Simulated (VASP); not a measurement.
# TiO (F-43m) in VASP: notebook

Aim: see how the results for TiO move with the level of theory and the settings. Levels: LDA+U, PBE. Tasks: single point.

Everything below comes from runs of VASP 6.6.1. Logs are shortened: lines on timing, memory, paths and dates and some standing lists are left out, and cuts for length are marked.

**1. The cell of the first run**

Symmetry: F-43m, No. 216, cubic system. Conventional cell: a = 4.939 Å, b = 4.939 Å, c = 4.939 Å, α = 90.00°, β = 90.00°, γ = 90.00°. Ti (site symmetry -43m) has 4 O at 2.14 Å within 2.8 Å. O (site symmetry -43m) has 4 Ti at 2.14 Å within 2.8 Å.

**2. Single point, LDA+U**

The input, INCAR:

```
SYSTEM = TiO
PREC = Accurate
ENCUT = 600
EDIFF = 1E-6
ISMEAR = -1
SIGMA = 0.05
LREAL = .FALSE.
LASPH = .TRUE.
NELM = 200
ALGO = Normal
ISIF = 2
LWAVE = .FALSE.
LCHARG = .TRUE.
LMAXMIX = 4
LDAU = .TRUE.
LDAUTYPE = 2
LDAUL = 2 -1
LDAUU = 6 0
LDAUJ = 0 0
LDAUPRINT = 1
LELF = .TRUE.
LVHAR = .TRUE.
NBANDS = 16
GGA_COMPAT = .FALSE.
```

The input, KPOINTS:

```
regular mesh
0
G
  9 9 9
  0 0 0
```

The input, POSCAR:

```
TiO
1.0
    0.0000000000      2.4692916300      2.4692916300
    2.4692916300      0.0000000000      2.4692916300
    2.4692916300      2.4692916300      0.0000000000
Ti O
1 1
Direct
    0.0000000000      0.0000000000      0.0000000000
    0.2500000000      0.2500000000      0.2500000000
```

Potentials or basis: VASP PAW LDA potentials, release 64 (Ti_sv, O).

The run is started by

```console
> cat potpaw_LDA.64/Ti_sv/POTCAR potpaw_LDA.64/O/POTCAR > POTCAR
> mpirun -np 1 vasp_std > vasp.out
```

OUTCAR:

```text
SYSTEM = TiO
   PREC = Accurate
   ENCUT = 600
   EDIFF = 1E-6
   ISMEAR = -1
   LREAL = .FALSE.
   LASPH = .TRUE.
   NELM = 200
   ISIF = 2

 ion  position               nearest neighbor table
   1  0.000  0.000  0.000-   2 2.14   2 2.14   2 2.14   2 2.14
   2  0.250  0.250  0.250-   1 2.14   1 2.14   1 2.14   1 2.14

  LATTYP: Found a face centered cubic cell.
 ALAT       =     4.9385832600

  Lattice vectors:

 A1 = (   0.0000000000,   2.4692916300,   2.4692916300)
 A2 = (   2.4692916300,   0.0000000000,   2.4692916300)
 A3 = (   2.4692916300,   2.4692916300,   0.0000000000)

Analysis of symmetry for initial positions (statically):
=====================================================================
 Subroutine PRICEL returns:
 Original cell was already a primitive cell.

 Routine SETGRP: Setting up the symmetry group for a
 face centered cubic supercell.

 Subroutine GETGRP returns: Found 24 space group operations
 (whereof 24 operations were pure point group operations)
 out of a pool of 48 trial point group operations.

The static configuration has the point symmetry T_d .

Analysis of symmetry for dynamics (positions and initial velocities):
=====================================================================
 Subroutine PRICEL returns:
 Original cell was already a primitive cell.

 Routine SETGRP: Setting up the symmetry group for a
 face centered cubic supercell.

 Subroutine GETGRP returns: Found 24 space group operations
 (whereof 24 operations were pure point group operations)
 out of a pool of 48 trial point group operations.

The dynamic configuration has the point symmetry T_d .

 Subroutine INISYM returns: Found 24 space group operations
 (whereof 24 operations are pure point group operations),
 and found     1 'primitive' translations

----------------------------------------------------------------------------------------

                                     Primitive cell

  volume of cell :      30.1125

  direct lattice vectors                    reciprocal lattice vectors
[... 127 lines left out ...]

atom =   1  type =  1  l = 2

 onsite density matrix

spin component  1

  0.2307 -0.0000 -0.0000  0.0000  0.0000
 -0.0000  0.2307  0.0000  0.0000 -0.0000
 -0.0000  0.0000  0.0516 -0.0000  0.0000
  0.0000  0.0000 -0.0000  0.2307 -0.0000
  0.0000 -0.0000  0.0000 -0.0000  0.0516

spin component  2

  0.2307 -0.0000 -0.0000  0.0000  0.0000
 -0.0000  0.2307  0.0000  0.0000 -0.0000
 -0.0000  0.0000  0.0516 -0.0000  0.0000
  0.0000  0.0000 -0.0000  0.2307 -0.0000
  0.0000 -0.0000  0.0000 -0.0000  0.0516

 occupancies and eigenvectors

  o =  0.0516  v =  0.0000  0.0000 -0.9859 -0.0000  0.1673  0.0000  0.0000  0.0000  0.0000  0.0000      0.0000  0.0000  0.0000  0.0000  0.0000  0.0000  0.0000  0.0000  0.0000  0.0000
  o =  0.0516  v =  0.0000  0.0000  0.0000  0.0000  0.0000  0.0000  0.0000 -0.9859 -0.0000  0.1673      0.0000  0.0000  0.0000  0.0000  0.0000  0.0000  0.0000  0.0000  0.0000  0.0000
  o =  0.0516  v =  0.0000  0.0000 -0.1673  0.0000 -0.9859  0.0000  0.0000  0.0000  0.0000  0.0000      0.0000  0.0000  0.0000  0.0000  0.0000  0.0000  0.0000  0.0000  0.0000  0.0000
  o =  0.0516  v =  0.0000  0.0000  0.0000  0.0000  0.0000  0.0000  0.0000 -0.1673  0.0000 -0.9859      0.0000  0.0000  0.0000  0.0000  0.0000  0.0000  0.0000  0.0000  0.0000  0.0000
  o =  0.2307  v =  0.0000  0.0000  0.0000  0.0000  0.0000  1.0000  0.0000  0.0000  0.0000  0.0000      0.0000  0.0000  0.0000  0.0000  0.0000  0.0000  0.0000  0.0000  0.0000  0.0000
  o =  0.2307  v =  1.0000  0.0000  0.0000  0.0000  0.0000  0.0000  0.0000  0.0000  0.0000  0.0000      0.0000  0.0000  0.0000  0.0000  0.0000  0.0000  0.0000  0.0000  0.0000  0.0000
  o =  0.2307  v =  0.0000 -0.0533  0.0000 -0.9986 -0.0000  0.0000  0.0000  0.0000  0.0000  0.0000      0.0000  0.0000  0.0000  0.0000  0.0000  0.0000  0.0000  0.0000  0.0000  0.0000
  o =  0.2307  v =  0.0000  0.0000  0.0000  0.0000  0.0000  0.0000 -0.0533  0.0000 -0.9986 -0.0000      0.0000  0.0000  0.0000  0.0000  0.0000  0.0000  0.0000  0.0000  0.0000  0.0000
  o =  0.2307  v =  0.0000  0.0000  0.0000  0.0000  0.0000  0.0000 -0.9986  0.0000  0.0533 -0.0000      0.0000  0.0000  0.0000  0.0000  0.0000  0.0000  0.0000  0.0000  0.0000  0.0000
  o =  0.2307  v =  0.0000 -0.9986  0.0000  0.0533 -0.0000  0.0000  0.0000  0.0000  0.0000  0.0000      0.0000  0.0000  0.0000  0.0000  0.0000  0.0000  0.0000  0.0000  0.0000  0.0000

 number of electron      18.0000007 magnetization

 Free energy of the ion-electron system (eV)
  ---------------------------------------------------
  ext. energy  EPLUGINS =         0.00000000
  ---------------------------------------------------
  free energy    TOTEN  =       -14.03592684 eV

  energy without entropy =      -14.02508164  energy(sigma->0) =      -14.03050424

 E-fermi :   6.8880     XC(G=0): -10.8650

 val. band max:        6.8778563798   @ k =  -0.3333   0.4444   0.2222
 cond. band min:       7.0260893296   @ k =  -0.3333   0.4444   0.1111
 fundamental gap:      0.1482329498
 Fermi energy:         6.8880306392

 k-point     1 :       0.0000    0.0000    0.0000
  band No.  band energies     occupation
      1     -52.6827      2.00000
      2     -29.1742      2.00000
      3     -29.1742      2.00000
      4     -29.1742      2.00000
      5     -13.3118      2.00000
      6       0.5662      2.00000
[... 433 lines left out ...]
      3     -29.2179      2.00000
      4     -29.2179      2.00000
      5     -12.8127      2.00000
      6      -0.3876      2.00000
[... 8 lines left out ...]
     15      14.7174      0.00000
     16      16.9807      0.00000

 [... further k-points ...]
[... 5 lines left out ...]
  --------------------------------------------------------------------------------------
  -------------------------------------------------------------------------------------
  Total       -4.2917465     -4.2917465     -4.2917465     -0.0000000      0.0000000     -0.0000000
  in kB     -228.3481506   -228.3481506   -228.3481506     -0.0000000      0.0000000     -0.0000000
  external PRESSURE =    -228.3481506 kB  Pullay stress =       0.0000000 kB

 VOLUME and BASIS-vectors are now :
 -----------------------------------------------------------------------------
  energy-cutoff  :      600.00
  volume of cell :       30.11
      direct lattice vectors                 reciprocal lattice vectors
     0.000000000  2.469291630  2.469291630    -0.202487221  0.202487221  0.202487221
     2.469291630  0.000000000  2.469291630     0.202487221 -0.202487221  0.202487221
     2.469291630  2.469291630  0.000000000     0.202487221  0.202487221 -0.202487221

 POSITION                                       TOTAL-FORCE (eV/Angst)
 -----------------------------------------------------------------------------------
      0.00000      0.00000      0.00000        -0.000000     -0.000000      0.000000
      1.23465      1.23465      1.23465         0.000000      0.000000     -0.000000
 -----------------------------------------------------------------------------------
    total drift:                                0.000000      0.000000      0.000000

  FREE ENERGIE OF THE ION-ELECTRON SYSTEM (eV)
  ---------------------------------------------------
  free  energy   TOTEN  =       -14.0359268402 eV

  energy  without entropy=      -14.0250816355  energy(sigma->0) =      -14.03050424
```

stdout:

```text
POSCAR found type information on POSCAR TiO
 POSCAR found :  2 types and       2 ions
 scaLAPACK will be used
 LDA part: xc-table for (Slater(with rela. corr.)+CA(PZ))
 , standard interpolation
 POSCAR, INCAR and KPOINTS ok, starting setup
 FFT: planning ... GRIDC
 FFT: planning ... GRID_SOFT
 FFT: planning ... GRID
 WAVECAR not read
 entering main loop
```

Wall time 22 s (1 thread of Intel Xeon (Emerald Rapids), shared host); peak memory 0.15 GiB.

What came out:

* Free energy: -14.0359 eV
* Pressure: -22.8 GPa
* Band gap on the k mesh: 0.02 eV (least direct gap 0.41 eV)

Eigenvalues of the final occupation matrices:
| site | spin | trace | eigenvalues |
| --- | --- | --- | --- |
| site 1 d | 1 | 0.80 | 0.05 0.05 0.23 0.23 0.23 |
| site 1 d | 2 | 0.80 | 0.05 0.05 0.23 0.23 0.23 |

Caveat: the cell stands under tension; the smearing spreads over this small gap; an odd mesh through Γ misses points on the zone boundary, where band edges can lie.

**3. Single point, PBE**

This run uses another cell than the first one, of 15.36 Å³/atom.

The input, INCAR:

```
ALGO = Normal ; EDIFF = 1E-6
ENCUT = 600 ; GGA = PE
GGA_COMPAT = F ; ISIF = 2
ISMEAR = -1 ; LASPH = T
LCHARG = T ; LELF = T
LREAL = F ; LVHAR = T
LWAVE = F ; NBANDS = 16
NELM = 120 ; PREC = Accurate
SIGMA = 0.05
```

The input, KPOINTS:

```
k-points
0
Gamma
  9 9 9
```

The input, POSCAR:

```
TiO
1.0
    0.0000000000      2.4856450313      2.4856450313
    2.4856450313      0.0000000000      2.4856450313
    2.4856450313      2.4856450313      0.0000000000
Ti O
1 1
Direct
    0.0000000000      0.0000000000      0.0000000000
    0.2500000000      0.2500000000      0.2500000000
```

Potentials or basis: VASP PAW PBE potentials, release 64 (Ti_sv, O).

The run is started by

```console
> cat potpaw_PBE.64/Ti_sv/POTCAR potpaw_PBE.64/O/POTCAR > POTCAR
> mpirun -np 1 vasp_std > vasp.out
```

OUTCAR:

```text
EDIFF = 1E-6
   ENCUT = 600
   GGA = PE
   ISIF = 2
   ISMEAR = -1
   LASPH = T
   LREAL = F
   NELM = 120
   PREC = Accurate

 ion  position               nearest neighbor table
   1  0.000  0.000  0.000-   2 2.15   2 2.15   2 2.15   2 2.15
   2  0.250  0.250  0.250-   1 2.15   1 2.15   1 2.15   1 2.15

  LATTYP: Found a face centered cubic cell.
 ALAT       =     4.9712900626

  Lattice vectors:

 A1 = (   0.0000000000,   2.4856450313,   2.4856450313)
 A2 = (   2.4856450313,   0.0000000000,   2.4856450313)
 A3 = (   2.4856450313,   2.4856450313,   0.0000000000)

Analysis of symmetry for initial positions (statically):
=====================================================================
 Subroutine PRICEL returns:
 Original cell was already a primitive cell.

 Routine SETGRP: Setting up the symmetry group for a
 face centered cubic supercell.

 Subroutine GETGRP returns: Found 24 space group operations
 (whereof 24 operations were pure point group operations)
 out of a pool of 48 trial point group operations.

The static configuration has the point symmetry T_d .

Analysis of symmetry for dynamics (positions and initial velocities):
=====================================================================
 Subroutine PRICEL returns:
 Original cell was already a primitive cell.

 Routine SETGRP: Setting up the symmetry group for a
 face centered cubic supercell.

 Subroutine GETGRP returns: Found 24 space group operations
 (whereof 24 operations were pure point group operations)
 out of a pool of 48 trial point group operations.

The dynamic configuration has the point symmetry T_d .

 Subroutine INISYM returns: Found 24 space group operations
 (whereof 24 operations are pure point group operations),
 and found     1 'primitive' translations

----------------------------------------------------------------------------------------
[... 109 lines left out ...]
   EFERMI_NEDOS =   21; number of points for ismear=-14 and -15
   IALGO  =     38    algorithm
   IMIX   =      4    mixing-type and parameters
     AMIX     =   0.40;   BMIX     =  1.00
     AMIX_MAG =   1.60;   BMIX_MAG =  1.00
  volume/ion in A,a.u.               =      15.36       103.64
  Fermi-wavevector in a.u.,A,eV,Ry     =   1.369987  2.588901 25.536303  1.876865
  Thomas-Fermi vector in A             =   2.495814
   LORBIT       =      0    0 simple, 1 ext, 2 COOP (PROOUT), +10 PAW based schemes
   GGA     = PE    functional components
   LHFCALC =     F    Hartree Fock is set to
   AEXX    =    0.0000 exact exchange contribution
   IVDW    =     0    specifies the selected vdW correction
   LEPSILON=     F    determine dielectric tensor
   LRPA    =     F    only Hartree local field effects (RPA)
 non-spin polarized calculation
  energy-cutoff  :      600.00
  volume of cell :       30.71
 maximum number of plane-waves:      1037
   NGX = 13   NGY = 13   NGZ = 13

 number of electron      18.0000008 magnetization

 Free energy of the ion-electron system (eV)
  ---------------------------------------------------
  ext. energy  EPLUGINS =         0.00000000
  ---------------------------------------------------
  free energy    TOTEN  =       -16.67821909 eV

  energy without entropy =      -16.64974470  energy(sigma->0) =      -16.66398189

 E-fermi :   6.3502     XC(G=0): -10.2689

 val. band max:        6.2677793795   @ k =   0.2222   0.1111   0.0000
 cond. band min:       6.3511319223   @ k =  -0.2222   0.2222   0.0000
 fundamental gap:      0.0833525429
 Fermi energy:         6.3502411068

 k-point     1 :       0.0000    0.0000    0.0000
  band No.  band energies     occupation
      1     -51.8981      2.00000
      2     -28.0832      2.00000
      3     -28.0832      2.00000
      4     -28.0832      2.00000
      5     -13.7419      2.00000
      6       0.4053      2.00000
[... 433 lines left out ...]
      3     -28.1266      2.00000
      4     -28.1266      2.00000
      5     -13.3168      2.00000
      6      -0.4511      2.00000
[... 8 lines left out ...]
     15      14.4949      0.00000
     16      16.9982      0.00000

 [... further k-points ...]

------------------------ aborting loop because EDIFF is reached ----------------------------------------

  FORCE on cell =-STRESS in cart. coord.  units (eV):
  Direction    XX          YY          ZZ          XY          YZ          ZX
  --------------------------------------------------------------------------------------
  -------------------------------------------------------------------------------------
  Total       -4.3302411     -4.3302411     -4.3302411     -0.0000000     -0.0000000     -0.0000000
  in kB     -225.8787306   -225.8787306   -225.8787306     -0.0000000     -0.0000000     -0.0000000
  external PRESSURE =    -225.8787306 kB  Pullay stress =       0.0000000 kB

 VOLUME and BASIS-vectors are now :
 -----------------------------------------------------------------------------
  energy-cutoff  :      600.00
  volume of cell :       30.71
      direct lattice vectors                 reciprocal lattice vectors
     0.000000000  2.485645031  2.485645031    -0.201155030  0.201155030  0.201155030
     2.485645031  0.000000000  2.485645031     0.201155030 -0.201155030  0.201155030
     2.485645031  2.485645031  0.000000000     0.201155030  0.201155030 -0.201155030

 POSITION                                       TOTAL-FORCE (eV/Angst)
 -----------------------------------------------------------------------------------
      0.00000      0.00000      0.00000        -0.000000     -0.000000     -0.000000
      1.24282      1.24282      1.24282         0.000000      0.000000      0.000000
 -----------------------------------------------------------------------------------
    total drift:                                0.000000      0.000000      0.000000

  FREE ENERGIE OF THE ION-ELECTRON SYSTEM (eV)
  ---------------------------------------------------
  free  energy   TOTEN  =       -16.6782190897 eV

  energy  without entropy=      -16.6497446963  energy(sigma->0) =      -16.66398189
```

stdout:

```text
POSCAR found type information on POSCAR TiO
 POSCAR found :  2 types and       2 ions
 scaLAPACK will be used
 LDA part: xc-table for (Slater+PW92), standard interpolation
 POSCAR, INCAR and KPOINTS ok, starting setup
 FFT: planning ... GRIDC
 FFT: planning ... GRID_SOFT
 FFT: planning ... GRID
 WAVECAR not read
 entering main loop
```

It took 20 s on 1 thread of Intel Xeon (Emerald Rapids), shared host; peak memory 0.16 GiB.

Results:

- Free energy: -16.6782 eV
- Pressure: -22.6 GPa
- Band gap on the k mesh: zero (bands 9 and 10 overlap by 0.38 eV)

Levels at points of the mesh, in eV from the Fermi level:
```tsv
k point	band 6	band 7	band 8	band 9	band 10	band 11	band 12	band 13
(0.00, 0.00, 0.00)	-5.94	-5.94	-5.94	-1.36	0.33	0.33	2.31	2.31
```

Caveat: the cell stands under tension; semilocal functionals often make such compounds metallic where correlation or magnetic order opens a gap, which also shifts bond lengths.

[end of part 1 of 2]

The gap in the log of VASP goes by the Fermi energy; the results here count the filled bands.